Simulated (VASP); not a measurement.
# Bi (Fd-3m) in VASP: a series of runs

Bi is run at these levels: PBEsol; tasks: single point.

Program: VASP 6.6.1. These are calculated values, not measurements. Logs are shortened: lines on timing, memory, paths and dates and some standing lists are left out, and cuts for length are marked.

### 1 The cell of the first run

Symmetry: Fd-3m, No. 227, cubic system. Conventional cell: a = 7.170 Å, b = 7.170 Å, c = 7.170 Å, α = 90.00°, β = 90.00°, γ = 90.00°. Within 4.1 Å of Bi (site symmetry -43m) lie 4 Bi at 3.10 Å.

This isn't the form of Bi at room conditions, which is rhombohedral.

### 2 Single point, PBEsol

Contents of INCAR:

```
SYSTEM = Bi
PREC = Accurate
ENCUT = 500
EDIFF = 1E-6
ISMEAR = -1
SIGMA = 0.05
LREAL = .False.
LASPH = .True.
NELM = 120
ALGO = Normal
ISIF = 2
LWAVE = .False.
LCHARG = .True.
GGA = PS
LELF = .True.
LVHAR = .True.
NBANDS = 22
GGA_COMPAT = .False.
```

Contents of KPOINTS:

```
regular mesh
0
Gamma
  6 6 6
  0 0 0
```

Contents of POSCAR:

```
Bi
1.0
    0.0000000000      3.5850349968      3.5850349968
    3.5850349968      0.0000000000      3.5850349968
    3.5850349968      3.5850349968      0.0000000000
Bi
2
Direct
    0.0000000000      0.0000000000      0.0000000000
    0.2500000000      0.2500000000      0.2500000000
```

Potentials or basis: VASP PAW PBE potentials, release 64 (Bi_d).

Command:

```
$ cat potpaw_PBE.64/Bi_d/POTCAR > POTCAR
$ mpirun -np 1 vasp_std > vasp.out
```

OUTCAR:

```text
SYSTEM = Bi
   PREC = Accurate
   ENCUT = 500
   EDIFF = 1E-6
   ISMEAR = -1
   LREAL = .False.
   LASPH = .True.
   NELM = 120
   ISIF = 2
   GGA = PS

 ion  position               nearest neighbor table
   1  0.000  0.000  0.000-   2 3.10   2 3.10   2 3.10   2 3.10
   2  0.250  0.250  0.250-   1 3.10   1 3.10   1 3.10   1 3.10

  LATTYP: Found a face centered cubic cell.
 ALAT       =     7.1700699936

  Lattice vectors:

 A1 = (   0.0000000000,   3.5850349968,   3.5850349968)
 A2 = (   3.5850349968,   0.0000000000,   3.5850349968)
 A3 = (   3.5850349968,   3.5850349968,   0.0000000000)

Analysis of symmetry for initial positions (statically):
=====================================================================
 Subroutine PRICEL returns:
 Original cell was already a primitive cell.

 Routine SETGRP: Setting up the symmetry group for a
 face centered cubic supercell.

 Subroutine GETGRP returns: Found 48 space group operations
 (whereof 24 operations were pure point group operations)
 out of a pool of 48 trial point group operations.

The static configuration has the point symmetry T_d .
 The point group associated with its full space group is O_h .

Analysis of symmetry for dynamics (positions and initial velocities):
=====================================================================
 Subroutine PRICEL returns:
 Original cell was already a primitive cell.

 Routine SETGRP: Setting up the symmetry group for a
 face centered cubic supercell.

 Subroutine GETGRP returns: Found 48 space group operations
 (whereof 24 operations were pure point group operations)
 out of a pool of 48 trial point group operations.

The dynamic configuration has the point symmetry T_d .
 The point group associated with its full space group is O_h .

 Subroutine INISYM returns: Found 48 space group operations
 (whereof 24 operations are pure point group operations),
 and found     1 'primitive' translations

----------------------------------------------------------------------------------------

                                     Primitive cell

  volume of cell :      92.1532

  direct lattice vectors                    reciprocal lattice vectors
     0.000000000  3.585034997  3.585034997    -0.139468652  0.139468652  0.139468652
     3.585034997  0.000000000  3.585034997     0.139468652 -0.139468652  0.139468652
     3.585034997  3.585034997  0.000000000     0.139468652  0.139468652 -0.139468652

  length of vectors
     5.070005114  5.070005114  5.070005114     0.241566792  0.241566792  0.241566792

  position of ions in fractional coordinates (direct lattice)
     0.000000000  0.000000000  0.000000000
     0.250000000  0.250000000  0.250000000

  ion indices of the primitive-cell ions
   primitive index   ion index
                 1           1
                 2           2

----------------------------------------------------------------------------------------

 KPOINTS: regular mesh

Automatic generation of k-mesh.
 Grid dimensions read from file:
 generate k-points for:    6    6    6

 Generating k-lattice:

  Cartesian coordinates                     Fractional coordinates (reciprocal lattice)
    -0.023244775  0.023244775  0.023244775     0.166666667  0.000000000  0.000000000
     0.023244775 -0.023244775  0.023244775     0.000000000  0.166666667  0.000000000
     0.023244775  0.023244775 -0.023244775     0.000000000  0.000000000  0.166666667

  Length of vectors
     0.040261132  0.040261132  0.040261132

  Shift w.r.t. Gamma in fractional coordinates (k-lattice)
     0.000000000  0.000000000  0.000000000

 Subroutine IBZKPT returns following result:
 ===========================================

 Found     16 irreducible k-points:

 Following reciprocal coordinates:
            Coordinates               Weight
  0.000000  0.000000  0.000000      1.000000
  0.166667  0.000000  0.000000      8.000000
  0.333333  0.000000  0.000000      8.000000
  0.500000  0.000000  0.000000      4.000000
  0.166667  0.166667  0.000000      6.000000
  0.333333  0.166667  0.000000     24.000000
[... 8 lines left out ...]
 -0.333333  0.333333  0.166667     24.000000
 -0.333333  0.500000  0.166667     12.000000
   k-points           NKPTS =     16   k-points in BZ     NKDIM =     16   number of bands    NBANDS=     22
   number of dos      NEDOS =    301   number of ions     NIONS =      2
   total plane-waves  NPLWV =  64000
   dimension x,y,z NGX =    40 NGY =   40 NGZ =   40
   dimension x,y,z NGXF=    80 NGYF=   80 NGZF=   80
   ions per type =               2
   NGX,Y,Z   is equivalent  to a cutoff of  13.12, 13.12, 13.12 a.u.
   NGXF,Y,Z  is equivalent  to a cutoff of  26.23, 26.23, 26.23 a.u.
 SYSTEM =  Bi
   PREC   = accura    normal or accurate (medium, high low for compatibility)
   ISTART =      0    job   : 0-new  1-cont  2-samecut
   ICHARG =      2    charge: 1-file 2-atom 10-const
   ISPIN  =      1    spin polarized calculation?
   LNONCOLLINEAR =      F non collinear calculations
   LSORBIT =      F    spin-orbit coupling
   LASPH  =      T    aspherical Exc in radial PAW
   ENCUT  =  500.0 eV  36.75 Ry    6.06 a.u.   9.24  9.24  9.24*2*pi/ulx,y,z
   NELM   =    120;   NELMIN=  2; NELMDL= -5     # of ELM steps
   EDIFF  = 0.1E-05   stopping-criterion for ELM
   LREAL  =      F    real-space projection
   EDIFFG = 0.1E-04   stopping-criterion for IOM
   NSW    =      0    number of steps for IOM
   IBRION =     -1    ionic relax: 0-MD 1-quasi-New 2-CG
   NFREE  =      0    steps in history (QN), initial steepest desc. (CG)
   ISIF   =      2    stress and relaxation
   ISYM   =      2    0-nonsym 1-usesym 2-fastsym
   POTIM  = 0.5000    time-step for ionic-motion
   TEBEG  =    0.0;   TEEND  =   0.0 temperature during run
   PSTRESS=    0.0 pullay stress
   NELECT =      30.0000    total number of electrons
   NUPDOWN=      -1.0000    fix difference up-down
   EMIN   =  10.00;   EMAX   =-10.00  energy-range for DOS
   EFERMI =   0.00;   METHOD = LEGACY
   ISMEAR =    -1;   SIGMA  =   0.05  broadening in eV -4-tet -1-fermi 0-gaus
   EFERMI_NEDOS =   21; number of points for ismear=-14 and -15
   IALGO  =     38    algorithm
   IMIX   =      4    mixing-type and parameters
     AMIX     =   0.40;   BMIX     =  1.00
     AMIX_MAG =   1.60;   BMIX_MAG =  1.00
  volume/ion in A,a.u.               =      46.08       310.94
  Fermi-wavevector in a.u.,A,eV,Ry     =   1.126190  2.128191 17.256337  1.268305
  Thomas-Fermi vector in A             =   2.262871
   LORBIT       =      0    0 simple, 1 ext, 2 COOP (PROOUT), +10 PAW based schemes
   GGA     = PS    functional components
   LHFCALC =     F    Hartree Fock is set to
   AEXX    =    0.0000 exact exchange contribution
   IVDW    =     0    specifies the selected vdW correction
   LEPSILON=     F    determine dielectric tensor
   LRPA    =     F    only Hartree local field effects (RPA)
 non-spin polarized calculation
  energy-cutoff  :      500.00
  volume of cell :       92.15
 maximum number of plane-waves:      2362
 NGX is ok and might be reduce to    40

 number of electron      30.0000005 magnetization

 Free energy of the ion-electron system (eV)
  ---------------------------------------------------
  ext. energy  EPLUGINS =         0.00000000
  ---------------------------------------------------
  free energy    TOTEN  =        -8.07334204 eV

  energy without entropy =       -8.06861152  energy(sigma->0) =       -8.07097678

 E-fermi :   3.9474     XC(G=0):  -8.2608

 val. band max:        3.5548395800   @ k =  -0.3333   0.3333   0.1667
 cond. band min:       4.0061397296   @ k =   0.1667   0.1667   0.0000
 fundamental gap:      0.4513001496
 Fermi energy:         3.9474086689

 k-point     1 :       0.0000    0.0000    0.0000
  band No.  band energies     occupation
      1     -18.9718      2.00000
      2     -18.9718      2.00000
      3     -18.9718      2.00000
      4     -18.9256      2.00000
      5     -18.9256      2.00000
      6     -18.7394      2.00000
[... 14 lines left out ...]
     21      10.7888      0.00000
     22      11.1164      0.00000

 k-point     2 :       0.1667    0.0000    0.0000
  band No.  band energies     occupation
      1     -18.9809      2.00000
      2     -18.9809      2.00000
      3     -18.9672      2.00000
      4     -18.9125      2.00000
      5     -18.9125      2.00000
      6     -18.7573      2.00000
[... 14 lines left out ...]
     21       9.9812      0.00000
     22      10.5427      0.00000

 k-point     3 :       0.3333    0.0000    0.0000
  band No.  band energies     occupation
      1     -18.9913      2.00000
      2     -18.9913      2.00000
      3     -18.9571      2.00000
      4     -18.8948      2.00000
      5     -18.8948      2.00000
      6     -18.7742      2.00000
[... 14 lines left out ...]
     21      10.0980      0.00000
     22      10.9887      0.00000

 k-point     4 :       0.5000    0.0000    0.0000
  band No.  band energies     occupation
      1     -18.9948      2.00000
      2     -18.9948      2.00000
      3     -18.9516      2.00000
      4     -18.8883      2.00000
      5     -18.8883      2.00000
      6     -18.7799      2.00000
[... 14 lines left out ...]
     21      10.8569      0.00000
     22      10.8569      0.00000

 k-point     5 :       0.1667    0.1667    0.0000
  band No.  band energies     occupation
      1     -18.9812      2.00000
      2     -18.9812      2.00000
      3     -18.9727      2.00000
      4     -18.9130      2.00000
      5     -18.8980      2.00000
      6     -18.7812      2.00000
[... 217 lines left out ...]
 k-point    14 :       0.5000    0.3333    0.1667
  band No.  band energies     occupation
      1     -19.0078      2.00000
      2     -19.0032      2.00000
      3     -18.9294      2.00000
      4     -18.8777      2.00000
      5     -18.8521      2.00000
      6     -18.8294      2.00000
[... 14 lines left out ...]
     21      11.2956      0.00000
     22      11.9130      0.00000

 k-point    15 :      -0.3333    0.3333    0.1667
  band No.  band energies     occupation
      1     -19.0157      2.00000
      2     -19.0068      2.00000
      3     -18.9080      2.00000
      4     -18.8613      2.00000
      5     -18.8457      2.00000
      6     -18.8347      2.00000
[... 14 lines left out ...]
     21      11.1749      0.00000
     22      11.8755      0.00000

 k-point    16 :      -0.3333    0.5000    0.1667
  band No.  band energies     occupation
      1     -19.0123      2.00000
      2     -19.0123      2.00000
      3     -18.8863      2.00000
      4     -18.8863      2.00000
      5     -18.8335      2.00000
      6     -18.8335      2.00000
[... 14 lines left out ...]
     21      11.9984      0.00000
     22      11.9984      0.00000

------------------------ aborting loop because EDIFF is reached ----------------------------------------

  FORCE on cell =-STRESS in cart. coord.  units (eV):
  Direction    XX          YY          ZZ          XY          YZ          ZX
  --------------------------------------------------------------------------------------
  -------------------------------------------------------------------------------------
  Total       -0.0314099     -0.0314099     -0.0314099      0.0000000     -0.0000000      0.0000000
  in kB       -0.5460933     -0.5460933     -0.5460933      0.0000000     -0.0000000      0.0000000
  external PRESSURE =      -0.5460933 kB  Pullay stress =       0.0000000 kB

 VOLUME and BASIS-vectors are now :
 -----------------------------------------------------------------------------
  energy-cutoff  :      500.00
  volume of cell :       92.15
      direct lattice vectors                 reciprocal lattice vectors
     0.000000000  3.585034997  3.585034997    -0.139468652  0.139468652  0.139468652
     3.585034997  0.000000000  3.585034997     0.139468652 -0.139468652  0.139468652
     3.585034997  3.585034997  0.000000000     0.139468652  0.139468652 -0.139468652

 POSITION                                       TOTAL-FORCE (eV/Angst)
 -----------------------------------------------------------------------------------
      0.00000      0.00000      0.00000        -0.000000     -0.000000     -0.000000
      1.79252      1.79252      1.79252         0.000000      0.000000      0.000000
 -----------------------------------------------------------------------------------
    total drift:                               -0.000000     -0.000000      0.000000

  FREE ENERGIE OF THE ION-ELECTRON SYSTEM (eV)
  ---------------------------------------------------
  free  energy   TOTEN  =        -8.0733420396 eV

  energy  without entropy=       -8.0686115238  energy(sigma->0) =       -8.07097678
```

Wall time 72 s (1 thread of Intel Xeon (Emerald Rapids), shared host); peak memory 0.24 GiB.

Results:

```yaml
Free_energy: -8.0733 eV
Pressure: -0.1 GPa
Band_gap_on_the_k_mesh: zero (bands 15 and 16 overlap by 0.76 eV)
```

Caveat: the PAW data sets were made with another functional, which shifts forces and pressure a little; spin-orbit coupling is left out, which moves the levels of the heavy elements.

### 3 Single point, PBEsol

Contents of INCAR:

```
PREC = Accurate
ENCUT = 500
EDIFF = 1E-6
ISMEAR = -1
SIGMA = 0.05
LREAL = F
LASPH = T
NELM = 120
ALGO = Normal
ISIF = 2
LWAVE = F
LCHARG = F
GGA = PS
NBANDS = 22
GGA_COMPAT = F
```

Contents of KPOINTS:

```
Automatic mesh
0
Gamma
  6 6 6
```

POSCAR is that of step 2.

Potentials or basis: VASP PAW PBE potentials, release 64 (Bi_d).

Command:

```
$ cat potpaw_PBE.64/Bi_d/POTCAR > POTCAR
$ mpirun -np 1 vasp_std > vasp.out
```

OUTCAR:

```text
PREC = Accurate
   ENCUT = 500
   EDIFF = 1E-6
   ISMEAR = -1
   LREAL = F
   LASPH = T
   NELM = 120
   ISIF = 2
   GGA = PS

 ion  position               nearest neighbor table
   1  0.000  0.000  0.000-   2 3.10   2 3.10   2 3.10   2 3.10
   2  0.250  0.250  0.250-   1 3.10   1 3.10   1 3.10   1 3.10

  LATTYP: Found a face centered cubic cell.
 ALAT       =     7.1700699936

  Lattice vectors:

[... 575 lines left out ...]
     21      11.9984      0.00000
     22      11.9984      0.00000

------------------------ aborting loop because EDIFF is reached ----------------------------------------

  FORCE on cell =-STRESS in cart. coord.  units (eV):
  Direction    XX          YY          ZZ          XY          YZ          ZX
  --------------------------------------------------------------------------------------
  -------------------------------------------------------------------------------------
  Total       -0.0314099     -0.0314099     -0.0314099      0.0000000     -0.0000000      0.0000000
  in kB       -0.5460933     -0.5460933     -0.5460933      0.0000000     -0.0000000      0.0000000
  external PRESSURE =      -0.5460933 kB  Pullay stress =       0.0000000 kB

 VOLUME and BASIS-vectors are now :
 -----------------------------------------------------------------------------
  energy-cutoff  :      500.00
  volume of cell :       92.15
      direct lattice vectors                 reciprocal lattice vectors
     0.000000000  3.585034997  3.585034997    -0.139468652  0.139468652  0.139468652
     3.585034997  0.000000000  3.585034997     0.139468652 -0.139468652  0.139468652
     3.585034997  3.585034997  0.000000000     0.139468652  0.139468652 -0.139468652

 POSITION                                       TOTAL-FORCE (eV/Angst)
 -----------------------------------------------------------------------------------
      0.00000      0.00000      0.00000        -0.000000     -0.000000     -0.000000
      1.79252      1.79252      1.79252         0.000000      0.000000      0.000000
 -----------------------------------------------------------------------------------
    total drift:                               -0.000000     -0.000000      0.000000

  FREE ENERGIE OF THE ION-ELECTRON SYSTEM (eV)
  ---------------------------------------------------
  free  energy   TOTEN  =        -8.0733420396 eV

  energy  without entropy=       -8.0686115238  energy(sigma->0) =       -8.07097678
```

stdout:

```text
POSCAR found type information on POSCAR Bi
 POSCAR found :  1 types and       2 ions
 scaLAPACK will be used
 -----------------------------------------------------------------------------
|                                                                             |
|                                                                             |
|     You enforced a specific xc type in the INCAR file but a different       |
|     I HOPE YOU KNOW WHAT YOU ARE DOING!                                     |
|                                                                             |
 -----------------------------------------------------------------------------

 LDA part: xc-table for (Slater+PW92), standard interpolation
 POSCAR, INCAR and KPOINTS ok, starting setup
 FFT: planning ... GRIDC
 FFT: planning ... GRID_SOFT
 FFT: planning ... GRID
 WAVECAR not read
 entering main loop
```

It took 38 s on 1 thread of Intel Xeon 8481C, shared host; peak memory 0.24 GiB.

Results:

```
Free energy            : -8.0733 eV
Pressure               : -0.1 GPa
Band gap on the k mesh : zero (bands 15 and 16 overlap by 0.76 eV)
```

Caveat: the PAW data sets were made with another functional, which shifts forces and pressure a little; spin-orbit coupling is left out, which moves the levels of the heavy elements.

The gap in the log of VASP goes by the Fermi energy; the results here count the filled bands.